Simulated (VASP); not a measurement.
# CsNa4Mg3 (Pmmm) in VASP: further runs

Runs on CsNa4Mg3. Level: PBE. Tasks: relaxation of cell and atoms, single point.

Program: VASP 6.6.1. These are calculated values, not measurements. Logs are shortened: lines on timing, memory, paths and dates and some standing lists are left out, and cuts for length are marked.

## (1) The cell of the first run

It takes space group Pmmm (No. 47, orthorhombic). The conventional cell has a = 3.885 Å, b = 3.914 Å, c = 10.587 Å, α = 90.00°, β = 90.00°, γ = 90.00°. Cs (site symmetry mmm) has 2 Na at 2.95 Å and 8 Mg at 3.48 Å and 4 Cs at 3.89 to 3.91 Å within 4.0 Å. Na (site symmetry mm2) has 3 Na at 2.28 to 2.29 Å and 6 Mg at 2.82 to 2.98 Å within 3.0 Å. Na (site symmetry mm2) has 2 Na at 2.29 Å and 6 Mg at 2.88 to 3.05 Å and 1 Cs at 2.95 Å within 3.1 Å. Mg (site symmetry mmm) has 12 Na at 2.98 to 3.05 Å and 8 Mg at 3.72 to 3.91 Å within 4.0 Å. Mg (site symmetry mm2) has 6 Na at 2.82 to 2.88 Å and 4 Cs at 3.48 Å and 6 Mg at 3.72 to 3.91 Å within 4.0 Å.

The cell was generated, and may not be a known phase.

## (2) Relaxation of cell and atoms, PBE

File INCAR:

```
SYSTEM = CsNa4Mg3
  PREC = Accurate
  ENCUT = 600
  EDIFF = 1E-6
  ISMEAR = 0
  SIGMA = 0.2
  LREAL = .False.
  LASPH = .True.
  NELM = 60
  ALGO = Normal
  ISIF = 3
  LWAVE = .False.
  LCHARG = .False.
  GGA = PE
  IBRION = 2
  NSW = 36
  EDIFFG = -0.08
```

File KPOINTS:

```
regular mesh
0
Gamma
  4 4 2
  0 0 0
```

File POSCAR:

```
CsNa4Mg3
1.0
    3.8852951400      0.0000000000      0.0000000000
    0.0000000000      3.9144780600      0.0000000000
    0.0000000000      0.0000000000     10.5872842600
Cs Na Mg
1 4 3
Direct
    0.5000000000      0.5000000000      0.5000000000
    0.0000000000      0.5000000000      0.1077000000
    0.0000000000      0.5000000000      0.8923000000
    0.5000000000      0.5000000000      0.2213999900
    0.5000000000      0.5000000000      0.7786000100
    0.5000000000      0.0000000000      0.0000000000
    0.0000000000      0.0000000000      0.2992300100
    0.0000000000      0.0000000000      0.7007699900
```

Potentials or basis: VASP PAW PBE potentials, release 64 (Cs_sv, Na_pv, Mg).

Command:

```bash
> cat potpaw_PBE.64/Cs_sv/POTCAR potpaw_PBE.64/Na_pv/POTCAR potpaw_PBE.64/Mg/POTCAR > POTCAR
> mpirun -np 1 vasp_std > vasp.out
```

OUTCAR:

```text
SYSTEM = CsNa4Mg3
   PREC = Accurate
   ENCUT = 600
   EDIFF = 1E-6
   ISMEAR = 0
   LREAL = .False.
   LASPH = .True.
   NELM = 60
   ISIF = 3
   GGA = PE
   IBRION = 2
   NSW = 36
   EDIFFG = -0.08

 ion  position               nearest neighbor table
   1  0.500  0.500  0.500-   4 2.95   5 2.95
   2  0.000  0.500  0.108-   3 2.28   4 2.29   4 2.29   7 2.82   7 2.82   6 2.98   6 2.98   6 2.98
                             6 2.98
   3  0.000  0.500  0.892-   2 2.28   5 2.29   5 2.29   8 2.82   8 2.82   6 2.98   6 2.98   6 2.98
                             6 2.98
   4  0.500  0.500  0.221-   2 2.29   2 2.29   7 2.88   7 2.88   7 2.88   7 2.88   1 2.95   6 3.05
                             6 3.05
   5  0.500  0.500  0.779-   3 2.29   3 2.29   8 2.88   8 2.88   8 2.88   8 2.88   1 2.95   6 3.05
                             6 3.05
   6  0.500  0.000  0.000-   2 2.98   3 2.98   2 2.98   3 2.98   2 2.98   3 2.98   2 2.98   3 2.98
                             4 3.05   5 3.05   4 3.05   5 3.05
   7  0.000  0.000  0.299-   2 2.82   2 2.82   4 2.88   4 2.88   4 2.88   4 2.88
   8  0.000  0.000  0.701-   3 2.82   3 2.82   5 2.88   5 2.88   5 2.88   5 2.88

  LATTYP: Found a simple orthorhombic cell.
 ALAT       =     3.8852951400
 B/A-ratio  =     1.0075111205
 C/A-ratio  =     2.7249626807

  Lattice vectors:

 A1 = (   3.8852951400,   0.0000000000,   0.0000000000)
 A2 = (   0.0000000000,   3.9144780600,   0.0000000000)
 A3 = (   0.0000000000,   0.0000000000,  10.5872842600)

Analysis of symmetry for initial positions (statically):
=====================================================================
 Subroutine PRICEL returns:
 Original cell was already a primitive cell.

 Routine SETGRP: Setting up the symmetry group for a
 simple orthorhombic supercell.

 Subroutine GETGRP returns: Found  8 space group operations
 (whereof  8 operations were pure point group operations)
 out of a pool of  8 trial point group operations.

The static configuration has the point symmetry D_2h.

Analysis of symmetry for dynamics (positions and initial velocities):
=====================================================================
 Subroutine PRICEL returns:
 Original cell was already a primitive cell.

 Routine SETGRP: Setting up the symmetry group for a
 simple orthorhombic supercell.

 Subroutine GETGRP returns: Found  8 space group operations
 (whereof  8 operations were pure point group operations)
 out of a pool of  8 trial point group operations.

The dynamic configuration has the point symmetry D_2h.

 Subroutine INISYM returns: Found  8 space group operations
 (whereof  8 operations are pure point group operations),
 and found     1 'primitive' translations

----------------------------------------------------------------------------------------

                                     Primitive cell

  volume of cell :     161.0210

  direct lattice vectors                    reciprocal lattice vectors
     3.885295140  0.000000000  0.000000000     0.257380704  0.000000000  0.000000000
     0.000000000  3.914478060  0.000000000     0.000000000  0.255461899  0.000000000
     0.000000000  0.000000000 10.587284260     0.000000000  0.000000000  0.094452928

  length of vectors
     3.885295140  3.914478060 10.587284260     0.257380704  0.255461899  0.094452928

  position of ions in fractional coordinates (direct lattice)
     0.500000000  0.500000000  0.500000000
     0.000000000  0.500000000  0.107700000
     0.000000000  0.500000000  0.892300000
     0.500000000  0.500000000  0.221399990
     0.500000000  0.500000000  0.778600010
     0.500000000  0.000000000  0.000000000
     0.000000000  0.000000000  0.299230010
     0.000000000  0.000000000  0.700769990

  ion indices of the primitive-cell ions
   primitive index   ion index
                 1           1
                 2           2
                 3           3
                 4           4
                 5           5
                 6           6
                 7           7
                 8           8

----------------------------------------------------------------------------------------

 KPOINTS: regular mesh

Automatic generation of k-mesh.
 Grid dimensions read from file:
 generate k-points for:    4    4    2

 Generating k-lattice:

  Cartesian coordinates                     Fractional coordinates (reciprocal lattice)
     0.064345176  0.000000000  0.000000000     0.250000000  0.000000000  0.000000000
     0.000000000  0.063865475  0.000000000     0.000000000  0.250000000  0.000000000
     0.000000000  0.000000000  0.047226464     0.000000000  0.000000000  0.500000000

  Length of vectors
     0.064345176  0.063865475  0.047226464

  Shift w.r.t. Gamma in fractional coordinates (k-lattice)
     0.000000000  0.000000000  0.000000000

 Subroutine IBZKPT returns following result:
 ===========================================

 Found     18 irreducible k-points:

 Following reciprocal coordinates:
            Coordinates               Weight
  0.000000  0.000000  0.000000      1.000000
  0.250000  0.000000  0.000000      2.000000
  0.500000  0.000000  0.000000      1.000000
  0.000000  0.250000  0.000000      2.000000
  0.250000  0.250000  0.000000      4.000000
  0.500000  0.250000  0.000000      2.000000
[... 10 lines left out ...]
  0.250000  0.500000  0.500000      2.000000
  0.500000  0.500000  0.500000      1.000000
   k-points           NKPTS =     18   k-points in BZ     NKDIM =     18   number of bands    NBANDS=     26
   number of dos      NEDOS =    301   number of ions     NIONS =      8
   total plane-waves  NPLWV =  92160
   dimension x,y,z NGX =    32 NGY =   32 NGZ =   90
   dimension x,y,z NGXF=    64 NGYF=   64 NGZF=  180
   ions per type =               1   4   3
   NGX,Y,Z   is equivalent  to a cutoff of  13.69, 13.59, 14.13 a.u.
   NGXF,Y,Z  is equivalent  to a cutoff of  27.38, 27.18, 28.26 a.u.
 SYSTEM =  CsNa4Mg3
   PREC   = accura    normal or accurate (medium, high low for compatibility)
   ISTART =      0    job   : 0-new  1-cont  2-samecut
   ICHARG =      2    charge: 1-file 2-atom 10-const
   ISPIN  =      1    spin polarized calculation?
   LNONCOLLINEAR =      F non collinear calculations
   LSORBIT =      F    spin-orbit coupling
   LASPH  =      T    aspherical Exc in radial PAW
   ENCUT  =  600.0 eV  44.10 Ry    6.64 a.u.   7.76  7.82 21.15*2*pi/ulx,y,z
   NELM   =     60;   NELMIN=  2; NELMDL= -5     # of ELM steps
   EDIFF  = 0.1E-05   stopping-criterion for ELM
   LREAL  =      F    real-space projection
   EDIFFG = -.8E-01   stopping-criterion for IOM
   NSW    =     36    number of steps for IOM
   IBRION =      2    ionic relax: 0-MD 1-quasi-New 2-CG
   NFREE  =      1    steps in history (QN), initial steepest desc. (CG)
   ISIF   =      3    stress and relaxation
   ISYM   =      2    0-nonsym 1-usesym 2-fastsym
   POTIM  = 0.5000    time-step for ionic-motion
   TEBEG  =    0.0;   TEEND  =   0.0 temperature during run
   PSTRESS=    0.0 pullay stress
   NELECT =      43.0000    total number of electrons
   NUPDOWN=      -1.0000    fix difference up-down
   EMIN   =  10.00;   EMAX   =-10.00  energy-range for DOS
   EFERMI =   0.00;   METHOD = LEGACY
   ISMEAR =     0;   SIGMA  =   0.20  broadening in eV -4-tet -1-fermi 0-gaus
   EFERMI_NEDOS =   21; number of points for ismear=-14 and -15
   IALGO  =     38    algorithm
   IMIX   =      4    mixing-type and parameters
     AMIX     =   0.40;   BMIX     =  1.00
     AMIX_MAG =   1.60;   BMIX_MAG =  1.00
  volume/ion in A,a.u.               =      20.13       135.83
  Fermi-wavevector in a.u.,A,eV,Ry     =   1.054234  1.992213 15.121629  1.111408
  Thomas-Fermi vector in A             =   2.189386
   LORBIT       =      0    0 simple, 1 ext, 2 COOP (PROOUT), +10 PAW based schemes
   GGA     = PE    functional components
   LHFCALC =     F    Hartree Fock is set to
   AEXX    =    0.0000 exact exchange contribution
   IVDW    =     0    specifies the selected vdW correction
   LEPSILON=     F    determine dielectric tensor
   LRPA    =     F    only Hartree local field effects (RPA)
 conjugate gradient relaxation of ions
 non-spin polarized calculation
 Gauss-broadening in eV      SIGMA  =   0.20
  energy-cutoff  :      600.00
  volume of cell :      161.02
 maximum number of plane-waves:      5428
 NGX is ok and might be reduce to    32

--------------------------------------- Ionic step        1  -------------------------------------------

 number of electron      43.0000035 magnetization

 Free energy of the ion-electron system (eV)
  ---------------------------------------------------
  ext. energy  EPLUGINS =         0.00000000
  ---------------------------------------------------
  free energy    TOTEN  =        -2.62954568 eV

  energy without entropy =       -2.54825087  energy(sigma->0) =       -2.58889827

 E-fermi :   3.9040     XC(G=0):  -9.1296

 val. band max:        3.8987244106   @ k =   0.5000   0.2500   0.5000
 cond. band min:       3.9141532901   @ k =   0.5000   0.5000   0.5000
 fundamental gap:      0.0154288796
 Fermi energy:         3.9039962089

 k-point     1 :       0.0000    0.0000    0.0000
  band No.  band energies     occupation
      1     -22.0293      2.00000
      2     -22.0285      2.00000
      3     -21.9751      2.00000
      4     -21.6111      2.00000
      5     -21.5543      2.00000
      6     -21.5329      2.00000
[... 630 lines left out ...]
  FREE ENERGIE OF THE ION-ELECTRON SYSTEM (eV)
  ---------------------------------------------------
  free  energy   TOTEN  =        -8.1350572611 eV

  energy  without entropy=       -8.0260081836  energy(sigma->0) =       -8.08053272

[... ionic steps 4 to 10 ...]

--------------------------------------- Ionic step       11  -------------------------------------------

 number of electron      43.0000075 magnetization

------------------------ aborting loop because EDIFF is reached ----------------------------------------

  FORCE on cell =-STRESS in cart. coord.  units (eV):
  Direction    XX          YY          ZZ          XY          YZ          ZX
  --------------------------------------------------------------------------------------
  -------------------------------------------------------------------------------------
  Total        0.3844290     -0.5237602     -0.9563912      0.0000000      0.0000000      0.0000000
  in kB        2.0408717     -2.7805587     -5.0773266      0.0000000      0.0000000      0.0000000
  external PRESSURE =      -1.9390045 kB  Pullay stress =       0.0000000 kB
[... 69 lines left out ...]
  energy  without entropy=       -9.2293965919  energy(sigma->0) =       -9.27647446

--------------------------------------- Ionic step       13  -------------------------------------------

 number of electron      43.0000075 magnetization

 Free energy of the ion-electron system (eV)
  ---------------------------------------------------
  ext. energy  EPLUGINS =         0.00000000
  ---------------------------------------------------
  free energy    TOTEN  =        -9.34552570 eV

  energy without entropy =       -9.25341574  energy(sigma->0) =       -9.29947072

 E-fermi :   0.8679     XC(G=0):  -7.0491

 val. band max:        0.8362983706   @ k =   0.5000   0.5000   0.5000
 cond. band min:       0.8784447104   @ k =   0.0000   0.2500   0.0000
 fundamental gap:      0.0421463399
 Fermi energy:         0.8678852278

 k-point     1 :       0.0000    0.0000    0.0000
  band No.  band energies     occupation
      1     -23.6813      2.00000
      2     -23.6655      2.00000
      3     -23.6626      2.00000
      4     -23.6490      2.00000
      5     -23.6414      2.00000
      6     -23.6269      2.00000
[... 546 lines left out ...]
  FREE ENERGIE OF THE ION-ELECTRON SYSTEM (eV)
  ---------------------------------------------------
  free  energy   TOTEN  =        -9.3455256971 eV

  energy  without entropy=       -9.2534157362  energy(sigma->0) =       -9.29947072

 reached required accuracy - stopping structural energy minimisation
```

Run time: 14 min. Hardware: 1 thread of Intel Xeon Platinum 8488C (Sapphire Rapids), shared host; peak memory 0.35 GiB.

What came out:

```
Free energy                           : -9.3455 eV
Relaxed volume                        : 37.08 Å³/atom
Relaxed cell                          : a = 5.307 Å, b = 3.716 Å, c = 15.045 Å, α = 90.00°, β = 90.00°, γ = 90.00°
Space group after relaxing (to 0.1 Å) : Pmmm (No. 47)
Energy gained by relaxing             : 839.5 meV/atom
Ionic steps                           : 13
Pressure after relaxing               : 0.0 GPa
Largest force after relaxing          : 0.074 eV/Å
Band gap on the k mesh                : zero (an odd number of electrons rules out a gap without spin polarisation)
```

Forces in eV/Å, atoms in the order of the input:
```
Cs   0.000  0.000  0.000
Na   0.000  0.000 -0.062
Na   0.000  0.000  0.062
Na   0.000  0.000 -0.061
Na   0.000  0.000  0.061
Mg   0.000  0.000  0.000
Mg   0.000  0.000  0.074
Mg   0.000  0.000 -0.074
```

Stress tensor (GPa, compression positive):
```
 0.23  0.00  0.00
 0.00 -0.09  0.00
 0.00  0.00 -0.28
```

The path:
| step | energy change (eV) | largest force (eV/Å) | pressure (GPa) | volume (Å³) |
| --- | --- | --- | --- | --- |
| 1 | 0.0000 | 0.6800 | 20.25 | 161.02 |
| 2 | -4.6829 | 0.3078 | 4.77 | 227.80 |
| 3 | -5.5055 | 0.1865 | 1.47 | 269.46 |
| 4 | -5.4986 | 0.1370 | -1.04 | 367.29 |
| 5 | -5.6846 | 0.1319 | -0.43 | 323.23 |
| 6 | -5.6963 | 0.1292 | -0.14 | 311.31 |
| 7 | -5.8692 | 0.0965 | -0.23 | 311.27 |
| 8 | -6.4085 | 0.0408 | -0.36 | 308.89 |
| 9 | -6.4470 | 0.1462 | 0.29 | 293.09 |
| 10 | -6.6771 | 0.0894 | -0.26 | 303.75 |
| 11 | -6.6951 | 0.0984 | -0.19 | 301.79 |
| 12 | -6.6940 | 0.0956 | -0.20 | 302.20 |
| 13 | -6.7160 | 0.0740 | -0.05 | 296.67 |

Final structure:
```
Cs Na Mg
1.0
     5.30680    0.00000    0.00000
     0.00000    3.71584    0.00000
     0.00000    0.00000   15.04491
Cs Na Mg
1 4 3
Cartesian
  2.6534 1.8579 7.5225
  0.0000 1.8579 1.5829
  5.3068 1.8579 13.4620
  2.6534 1.8579 3.4680
  2.6534 1.8579 11.5769
  2.6534 0.0000 0.0000
  5.3068 0.0000 4.5271
  5.3068 0.0000 10.5178
```

Levels at points of the mesh, in eV from the Fermi level:
| k point | band 19 | band 20 | band 21 | band 22 | band 23 | band 24 | band 25 | band 26 |
| --- | --- | --- | --- | --- | --- | --- | --- | --- |
| (0.00, 0.00, 0.00) | -3.20 | -0.94 | -0.75 | 0.94 | 1.03 | 1.30 | 1.70 | 2.10 |
| (0.50, 0.00, 0.00) | -2.95 | -1.51 | -1.50 | -1.33 | -0.16 | 0.55 | 0.55 | 1.25 |
| (0.00, 0.50, 0.00) | -1.15 | -0.70 | -0.59 | -0.30 | 0.67 | 1.82 | 2.12 | 2.13 |
| (0.50, 0.50, 0.00) | -0.50 | -0.14 | -0.09 | -0.09 | 0.17 | 0.32 | 1.08 | 1.50 |
| (0.00, 0.00, 0.50) | -2.96 | -1.51 | 0.40 | 0.41 | 0.82 | 1.31 | 1.45 | 1.99 |
| (0.50, 0.00, 0.50) | -2.91 | -1.73 | -1.54 | -0.91 | -0.16 | 0.04 | 0.66 | 1.65 |
| (0.00, 0.50, 0.50) | -1.07 | -0.84 | -0.82 | -0.06 | 0.93 | 1.48 | 1.52 | 1.94 |
| (0.50, 0.50, 0.50) | -0.52 | -0.19 | -0.08 | -0.03 | 0.42 | 0.59 | 0.78 | 0.79 |

Caveat: the k points lie up to 0.42 Å⁻¹ apart in the final cell, too coarse for converged energies and pressures of a metal; the volume moved by over 15 % at a fixed basis, so the end points are rough; spin-orbit coupling is left out, which moves the levels of the heavy elements; the relaxation stopped at a loose force limit of 0.08 eV/Å, so its end isn't a converged minimum.

## (3) Single point, PBE

This run uses another cell than the first one, of 36.38 Å³/atom.

File INCAR:

```
PREC = Accurate
ENCUT = 520
EDIFF = 1E-6
ISMEAR = 0
SIGMA = 0.1
LREAL = F
LASPH = T
NELM = 60
ALGO = Fast
ISIF = 2
LWAVE = F
LCHARG = T
GGA = PE
LELF = T
LVHAR = T
NBANDS = 32
```

File KPOINTS:

```
Automatic mesh
0
Gamma
  10 6 2
```

File POSCAR:

```
CsNa4Mg3
1.0
    3.4726237539      0.0000000000      0.0000000000
    0.0000000000      5.5678467482      0.0000000000
    0.0000000000      0.0000000000     15.0527742310
Cs Na Mg
1 4 3
Direct
    0.5000000000      0.5000000000      0.5000000000
    0.5000000000      0.0000000000      0.1061562166
    0.5000000000      0.0000000000      0.8938437834
    0.5000000000      0.5000000000      0.2264865912
    0.5000000000      0.5000000000      0.7735134088
    0.0000000000      0.5000000000      0.0000000000
    0.0000000000      0.0000000000      0.3124845008
    0.0000000000      0.0000000000      0.6875154992
```

Potentials or basis: VASP PAW PBE potentials, release 64 (Cs_sv, Na_pv, Mg).

Command:

```bash
> cat potpaw_PBE.64/Cs_sv/POTCAR potpaw_PBE.64/Na_pv/POTCAR potpaw_PBE.64/Mg/POTCAR > POTCAR
> mpirun -np 1 vasp_std > vasp.out
```

It took 8.2 min on 1 thread of Intel Xeon Platinum 8488C (Sapphire Rapids), shared host; peak memory 0.61 GiB.

It converged, with:

| Property | Result |
| --- | --- |
| Free energy | -9.3134 eV |
| Pressure | 0.0 GPa |
| Band gap on the k mesh | zero (an odd number of electrons rules out a gap without spin polarisation) |

Forces in eV/Å, atoms in the order of the input:
```
Cs   0.000  0.000  0.000
Na   0.000  0.000 -0.002
Na   0.000  0.000  0.002
Na   0.000  0.000  0.000
Na   0.000  0.000  0.000
Mg   0.000  0.000  0.000
Mg   0.000  0.000  0.000
Mg   0.000  0.000  0.000
```

Levels at points of the mesh, in eV from the Fermi level:
```
           k point  band 18  band 19  band 20  band 21  band 22  band 23  band 24  band 25  band 26  band 27
(0.00, 0.00, 0.00)    -3.79    -3.54    -1.30    -1.01     0.30     0.43     0.84     1.20     1.31     1.52
(0.50, 0.00, 0.00)    -1.24    -1.11    -0.55    -0.53    -0.40     0.69     1.43     1.88     2.09     2.20
(0.00, 0.50, 0.00)    -3.35    -3.32    -1.94    -1.79    -1.61    -0.51     0.15     0.16     1.15     2.01
(0.50, 0.50, 0.00)    -0.49    -0.35    -0.30    -0.23    -0.18     0.14     0.29     1.21     1.49     1.56
(0.00, 0.00, 0.50)    -4.03    -3.27    -1.82     0.09     0.10     0.20     0.76     0.86     1.05     1.17
(0.50, 0.00, 0.50)    -1.08    -1.04    -0.78    -0.73    -0.15     0.99     1.43     1.46     1.58     2.74
(0.00, 0.50, 0.50)    -3.40    -3.27    -2.01    -1.95    -1.17    -0.57    -0.33     0.33     1.58     1.91
(0.50, 0.50, 0.50)    -0.52    -0.46    -0.30    -0.27    -0.14     0.33     0.70     0.77     0.80     1.45
```

Caveat: spin-orbit coupling is left out, which moves the levels of the heavy elements.

The gap in the log of VASP goes by the Fermi energy; the results here count the filled bands.